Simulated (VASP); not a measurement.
# Pb (Fm-3m) in VASP: notebook

Runs on Pb. Level: PBEsol. Tasks: relaxation of cell and atoms, single point.

All numbers are computed with VASP 6.6.1; they aren't measurements. Logs are shortened: lines on timing, memory, paths and dates and some standing lists are left out, and cuts for length are marked.

## (1) The cell of the first run

It takes space group Fm-3m (No. 225, cubic). The conventional cell has a = 4.555 Å, b = 4.555 Å, c = 4.555 Å, α = 90.00°, β = 90.00°, γ = 90.00°. Pb (site symmetry m-3m) has 12 Pb at 3.22 Å within 4.2 Å.

## (2) Relaxation of cell and atoms, PBEsol, target pressure 20 GPa, at which the enthalpy is minimised

File INCAR:

```
PREC     = Accurate       # precision mode
ENCUT    = 500            # plane-wave cutoff, eV
EDIFF    = 1E-7           # SCF threshold, eV
ISMEAR   = -1             # smearing method
SIGMA    = 0.05           # smearing width, eV
LREAL    = F              # projectors in reciprocal space
LASPH    = T              # aspherical terms in the spheres
NELM     = 120            # most SCF steps
ALGO     = Normal         # electronic algorithm
ISIF     = 3              # what is computed and relaxed
LWAVE    = F              # write WAVECAR
LCHARG   = F              # write CHGCAR
GGA      = PS             # functional
IBRION   = 2              # ionic algorithm
NSW      = 60             # ionic steps
EDIFFG   = -0.005         # ionic threshold
PSTRESS  = 200.0        
GGA_COMPAT= F            
NELMIN   = 4
```

File KPOINTS:

```
Automatic mesh
0
Gamma
  15 15 15
```

File POSCAR:

```
Pb
1.0
    0.0000000000      2.2774669681      2.2774669681
    2.2774669681      0.0000000000      2.2774669681
    2.2774669681      2.2774669681      0.0000000000
Pb
1
Direct
    0.0000000000      0.0000000000      0.0000000000
```

Potentials or basis: VASP PAW PBE potentials, release 64 (Pb_d).

Started as:

```
$ cat potpaw_PBE.64/Pb_d/POTCAR > POTCAR
$ mpirun -np 1 vasp_std > vasp.out
```

OUTCAR:

```text
PREC = Accurate
   ENCUT = 500
   EDIFF = 1E-7
   ISMEAR = -1
   LREAL = F
   LASPH = T
   NELM = 120
   ISIF = 3
   GGA = PS
   IBRION = 2
   NSW = 60
   EDIFFG = -0.005
   PSTRESS = 200.0
   NELMIN = 4

 ion  position               nearest neighbor table
   1  0.000  0.000  0.000-

  LATTYP: Found a face centered cubic cell.
 ALAT       =     4.5549339362

  Lattice vectors:

 A1 = (   0.0000000000,   2.2774669681,   2.2774669681)
 A2 = (   2.2774669681,   0.0000000000,   2.2774669681)
 A3 = (   2.2774669681,   2.2774669681,   0.0000000000)

Analysis of symmetry for initial positions (statically):
=====================================================================
 Subroutine PRICEL returns:
 Original cell was already a primitive cell.

 Routine SETGRP: Setting up the symmetry group for a
 face centered cubic supercell.

 Subroutine GETGRP returns: Found 48 space group operations
 (whereof 48 operations were pure point group operations)
 out of a pool of 48 trial point group operations.

The static configuration has the point symmetry O_h .

Analysis of symmetry for dynamics (positions and initial velocities):
=====================================================================
 Subroutine PRICEL returns:
 Original cell was already a primitive cell.

 Routine SETGRP: Setting up the symmetry group for a
 face centered cubic supercell.

 Subroutine GETGRP returns: Found 48 space group operations
 (whereof 48 operations were pure point group operations)
 out of a pool of 48 trial point group operations.

The dynamic configuration has the point symmetry O_h .

 Subroutine INISYM returns: Found 48 space group operations
 (whereof 48 operations are pure point group operations),
 and found     1 'primitive' translations

----------------------------------------------------------------------------------------

                                     Primitive cell

  volume of cell :      23.6258

  direct lattice vectors                    reciprocal lattice vectors
     0.000000000  2.277466968  2.277466968    -0.219542152  0.219542152  0.219542152
     2.277466968  0.000000000  2.277466968     0.219542152 -0.219542152  0.219542152
     2.277466968  2.277466968  0.000000000     0.219542152  0.219542152 -0.219542152

[... 93 lines left out ...]
   NUPDOWN=      -1.0000    fix difference up-down
   EMIN   =  10.00;   EMAX   =-10.00  energy-range for DOS
   EFERMI =   0.00;   METHOD = LEGACY
   ISMEAR =    -1;   SIGMA  =   0.05  broadening in eV -4-tet -1-fermi 0-gaus
   EFERMI_NEDOS =   21; number of points for ismear=-14 and -15
   IALGO  =     38    algorithm
   IMIX   =      4    mixing-type and parameters
     AMIX     =   0.40;   BMIX     =  1.00
     AMIX_MAG =   1.60;   BMIX_MAG =  1.00
  volume/ion in A,a.u.               =      23.63       159.43
  Fermi-wavevector in a.u.,A,eV,Ry     =   1.375061  2.598489 25.725812  1.890794
  Thomas-Fermi vector in A             =   2.500431
   LORBIT       =      0    0 simple, 1 ext, 2 COOP (PROOUT), +10 PAW based schemes
   GGA     = PS    functional components
   LHFCALC =     F    Hartree Fock is set to
   AEXX    =    0.0000 exact exchange contribution
   IVDW    =     0    specifies the selected vdW correction
   LEPSILON=     F    determine dielectric tensor
   LRPA    =     F    only Hartree local field effects (RPA)
 conjugate gradient relaxation of ions
 non-spin polarized calculation
  energy-cutoff  :      500.00
  volume of cell :       23.63
 maximum number of plane-waves:       612
   NGX = 11   NGY = 11   NGZ = 11

--------------------------------------- Ionic step        1  -------------------------------------------

 number of electron      14.0000004 magnetization

 Free energy of the ion-electron system (eV)
  ---------------------------------------------------
  ext. energy  EPLUGINS =         0.00000000
  ---------------------------------------------------
  free energy    TOTEN  =        -3.68126549 eV

  energy without entropy =       -3.67807886  energy(sigma->0) =       -3.67967218

------------------------ aborting loop because EDIFF is reached ----------------------------------------

  FORCE on cell =-STRESS in cart. coord.  units (eV):
  Direction    XX          YY          ZZ          XY          YZ          ZX
  --------------------------------------------------------------------------------------
  -------------------------------------------------------------------------------------
  Total        2.9948192      2.9948192      2.9948192      0.0000000      0.0000000     -0.0000000
  in kB      203.0929930    203.0929930    203.0929930      0.0000000      0.0000000     -0.0000000
  external PRESSURE =       3.0929930 kB  Pullay stress =     200.0000000 kB
[... 61 lines left out ...]
--------------------------------------- Ionic step        3  -------------------------------------------

 number of electron      14.0000004 magnetization

 Free energy of the ion-electron system (eV)
  ---------------------------------------------------
  ext. energy  EPLUGINS =         0.00000000
  ---------------------------------------------------
  free energy    TOTEN  =        -3.68792457 eV

  energy without entropy =       -3.68473301  energy(sigma->0) =       -3.68632879

 E-fermi :  10.4589     XC(G=0): -11.5889

 val. band max:       10.3529782970   @ k =  -0.2000   0.3333   0.1333
 cond. band min:      10.4829622853   @ k =  -0.4000   0.3333   0.1333
 fundamental gap:      0.1299839883
 Fermi energy:        10.4589298232

 k-point     1 :       0.0000    0.0000    0.0000
  band No.  band energies     occupation
      1      -7.0672      2.00000
      2      -7.0672      2.00000
      3      -7.0672      2.00000
      4      -6.7738      2.00000
      5      -6.7738      2.00000
      6      -3.5017      2.00000
      7      19.6819      0.00000
      8      19.6819      0.00000
      9      19.6819      0.00000
     10      20.0080      0.00000
     11      24.6835      0.00000
[... 309 lines left out ...]
 k-point    24 :       0.2000    0.1333    0.0000
  band No.  band energies     occupation
      1      -7.1497      2.00000
      2      -6.9366      2.00000
      3      -6.9287      2.00000
      4      -6.8658      2.00000
      5      -6.7077      2.00000
      6      -2.5054      2.00000
      7      15.1669      0.00000
      8      16.9025      0.00000
      9      17.6528      0.00000
     10      19.6737      0.00000
     11      20.9485      0.00000

 [... further k-points ...]

------------------------ aborting loop because EDIFF is reached ----------------------------------------

  FORCE on cell =-STRESS in cart. coord.  units (eV):
  Direction    XX          YY          ZZ          XY          YZ          ZX
  --------------------------------------------------------------------------------------
  -------------------------------------------------------------------------------------
  Total        2.9561971      2.9561971      2.9561971     -0.0000000      0.0000000     -0.0000000
  in kB      200.0256052    200.0256052    200.0256052     -0.0000000      0.0000000     -0.0000000
  external PRESSURE =       0.0256052 kB  Pullay stress =     200.0000000 kB
[... 20 lines left out ...]
  energy  without entropy=       -3.6847330122  energy(sigma->0) =       -3.68632879

  enthalpy is  TOTEN    =        -0.7321058532 eV   P V=        2.9558187199

 reached required accuracy - stopping structural energy minimisation
```

OSZICAR:

```text
N       E                     dE             d eps       ncg     rms          rms(c)
DAV:   1     0.100311863582E+03    0.10031E+03   -0.73971E+03  2696   0.157E+03
DAV:   2     0.302705392866E+00   -0.10001E+03   -0.97965E+02  2700   0.336E+02
DAV:   3    -0.363161767301E+01   -0.39343E+01   -0.39082E+01  3146   0.783E+01
[... 21 lines left out ...]
DAV:   2    -0.368831135182E+01    0.28051E-02   -0.54251E-03  3069   0.180E+00    0.104E-01
DAV:   3    -0.368791866882E+01    0.39268E-03   -0.15147E-03  3538   0.908E-01    0.798E-03
DAV:   4    -0.368792072408E+01   -0.20553E-05   -0.20080E-05  2775   0.524E-02    0.463E-03
DAV:   5    -0.368792459503E+01   -0.38709E-05   -0.83806E-06  2759   0.262E-02    0.224E-03
DAV:   6    -0.368792457316E+01    0.21876E-07   -0.33537E-07  3115   0.105E-02
   3 F= -.73210585E+00 E0= -.73051007E+00  d E =-.501723E-04
```

Run time: 28 s. Hardware: 1 thread of Intel Xeon 8481C, shared host; peak memory 0.16 GiB.

What came out:

```
Free energy                                                : -3.6879 eV
Relaxed volume                                             : 23.68 Å³/atom
Relaxed cell                                               : a = 3.223 Å, b = 3.223 Å, c = 3.223 Å, α = 60.00°, β = 60.00°, γ = 60.00°
Space group after relaxing (to 0.1 Å)                      : Fm-3m (No. 225)
Energy change on relaxing (the run minimises the enthalpy) : -6.7 meV/atom
Ionic steps                                                : 3
Pressure after relaxing                                    : 20.0 GPa
Band gap on the k mesh                                     : zero (bands 7 and 8 overlap by 11.55 eV)
```

The path:
```tsv
step	energy change (eV)	largest force (eV/Å)	pressure (GPa)	volume (Å³)
1	0.0000	0.0000	20.31	23.63
2	-0.0194	0.0000	19.42	23.78
3	-0.0067	0.0000	20.00	23.68
```

Final structure:
```yaml
crystal:
  lattice:
    - [0.00000, 2.27917, 2.27917]
    - [2.27917, 0.00000, 2.27917]
    - [2.27917, 2.27917, 0.00000]
  atoms:
    - { symbol: Pb, position: [0.00000, 0.00000, 0.00000] }
```

Caveat: the cell is relaxed towards a set pressure, so the run minimises the enthalpy, not the energy; the PAW data sets were made with another functional, which shifts forces and pressure a little; spin-orbit coupling is left out, which moves the levels of the heavy elements.

## (3) Single point, PBEsol (23.63 Å³/atom)

File INCAR:

```
ALGO = Normal
EDIFF = 1E-6
ENCUT = 500
GGA = PS
GGA_COMPAT = F
ISIF = 2
ISMEAR = -1
LASPH = T
LCHARG = F
LREAL = F
LWAVE = F
NBANDS = 13
NELM = 120
PREC = Accurate
SIGMA = 0.05
```

File KPOINTS:

```
k-points
0
Gamma
  15 15 15
```

POSCAR is that of step 2.

Potentials or basis: VASP PAW PBE potentials, release 64 (Pb_d).

Started as:

```
$ cat potpaw_PBE.64/Pb_d/POTCAR > POTCAR
$ mpirun -np 1 vasp_std > vasp.out
```

OUTCAR:

```text
EDIFF = 1E-6
   ENCUT = 500
   GGA = PS
   ISIF = 2
   ISMEAR = -1
   LASPH = T
   LREAL = F
   NELM = 120
   PREC = Accurate

 ion  position               nearest neighbor table
   1  0.000  0.000  0.000-

  LATTYP: Found a face centered cubic cell.
 ALAT       =     4.5549339362

  Lattice vectors:

 A1 = (   0.0000000000,   2.2774669681,   2.2774669681)
 A2 = (   2.2774669681,   0.0000000000,   2.2774669681)
 A3 = (   2.2774669681,   2.2774669681,   0.0000000000)

Analysis of symmetry for initial positions (statically):
=====================================================================
 Subroutine PRICEL returns:
 Original cell was already a primitive cell.

 Routine SETGRP: Setting up the symmetry group for a
 face centered cubic supercell.

 Subroutine GETGRP returns: Found 48 space group operations
 (whereof 48 operations were pure point group operations)
 out of a pool of 48 trial point group operations.

The static configuration has the point symmetry O_h .

Analysis of symmetry for dynamics (positions and initial velocities):
=====================================================================
 Subroutine PRICEL returns:
 Original cell was already a primitive cell.

 Routine SETGRP: Setting up the symmetry group for a
 face centered cubic supercell.

 Subroutine GETGRP returns: Found 48 space group operations
 (whereof 48 operations were pure point group operations)
 out of a pool of 48 trial point group operations.

The dynamic configuration has the point symmetry O_h .

 Subroutine INISYM returns: Found 48 space group operations
 (whereof 48 operations are pure point group operations),
 and found     1 'primitive' translations

----------------------------------------------------------------------------------------

                                     Primitive cell

  volume of cell :      23.6258

  direct lattice vectors                    reciprocal lattice vectors
     0.000000000  2.277466968  2.277466968    -0.219542152  0.219542152  0.219542152
     2.277466968  0.000000000  2.277466968     0.219542152 -0.219542152  0.219542152
[... 111 lines left out ...]
   IVDW    =     0    specifies the selected vdW correction
   LEPSILON=     F    determine dielectric tensor
   LRPA    =     F    only Hartree local field effects (RPA)
 non-spin polarized calculation
  energy-cutoff  :      500.00
  volume of cell :       23.63
 maximum number of plane-waves:       612
   NGX = 11   NGY = 11   NGZ = 11

 number of electron      14.0000004 magnetization

 Free energy of the ion-electron system (eV)
  ---------------------------------------------------
  ext. energy  EPLUGINS =         0.00000000
  ---------------------------------------------------
  free energy    TOTEN  =        -3.68126550 eV

  energy without entropy =       -3.67807888  energy(sigma->0) =       -3.67967219

 E-fermi :  10.4933     XC(G=0): -11.6007

 val. band max:       10.3844916197   @ k =  -0.2000   0.3333   0.1333
 cond. band min:      10.5165365323   @ k =  -0.4000   0.3333   0.1333
 fundamental gap:      0.1320449125
 Fermi energy:        10.4932611949

 k-point     1 :       0.0000    0.0000    0.0000
  band No.  band energies     occupation
      1      -7.0393      2.00000
      2      -7.0393      2.00000
      3      -7.0393      2.00000
      4      -6.7441      2.00000
      5      -6.7441      2.00000
      6      -3.4903      2.00000
      7      19.7323      0.00000
      8      19.7323      0.00000
      9      19.7323      0.00000
     10      20.0385      0.00000
     11      24.7424      0.00000
     12      24.8266      0.00000
     13      24.8266      0.00000
[... 354 lines left out ...]
  band No.  band energies     occupation
      1      -7.1225      2.00000
      2      -6.9081      2.00000
      3      -6.9000      2.00000
      4      -6.8368      2.00000
      5      -6.6777      2.00000
      6      -2.4918      2.00000
      7      15.2113      0.00000
      8      16.9473      0.00000
      9      17.7021      0.00000
     10      19.7128      0.00000
     11      20.9875      0.00000
     12      26.1916      0.00000
     13      26.6863      0.00000

 [... further k-points ...]

------------------------ aborting loop because EDIFF is reached ----------------------------------------

  FORCE on cell =-STRESS in cart. coord.  units (eV):
  Direction    XX          YY          ZZ          XY          YZ          ZX
  --------------------------------------------------------------------------------------
  -------------------------------------------------------------------------------------
  Total        2.9928841      2.9928841      2.9928841     -0.0000000     -0.0000000     -0.0000000
  in kB      202.9617595    202.9617595    202.9617595     -0.0000000     -0.0000000     -0.0000000
  external PRESSURE =     202.9617595 kB  Pullay stress =       0.0000000 kB

 VOLUME and BASIS-vectors are now :
 -----------------------------------------------------------------------------
  energy-cutoff  :      500.00
  volume of cell :       23.63
      direct lattice vectors                 reciprocal lattice vectors
     0.000000000  2.277466968  2.277466968    -0.219542152  0.219542152  0.219542152
     2.277466968  0.000000000  2.277466968     0.219542152 -0.219542152  0.219542152
     2.277466968  2.277466968  0.000000000     0.219542152  0.219542152 -0.219542152

 POSITION                                       TOTAL-FORCE (eV/Angst)
 -----------------------------------------------------------------------------------
      0.00000      0.00000      0.00000         0.000000      0.000000     -0.000000
 -----------------------------------------------------------------------------------
    total drift:                               -0.000000      0.000000     -0.000000

  FREE ENERGIE OF THE ION-ELECTRON SYSTEM (eV)
  ---------------------------------------------------
  free  energy   TOTEN  =        -3.6812655015 eV

  energy  without entropy=       -3.6780788769  energy(sigma->0) =       -3.67967219
```

It took 17 s on 1 thread of Intel Xeon 8481C, shared host; peak memory 0.16 GiB.

What came out:

| Property | Result |
| --- | --- |
| Free energy | -3.6813 eV |
| Pressure | 20.3 GPa |
| Band gap on the k mesh | zero (bands 7 and 8 overlap by 11.58 eV) |

Caveat: the cell stands under pressure; the PAW data sets were made with another functional, which shifts forces and pressure a little; spin-orbit coupling is left out, which moves the levels of the heavy elements.

The gap in the log of VASP goes by the Fermi energy; the results here count the filled bands.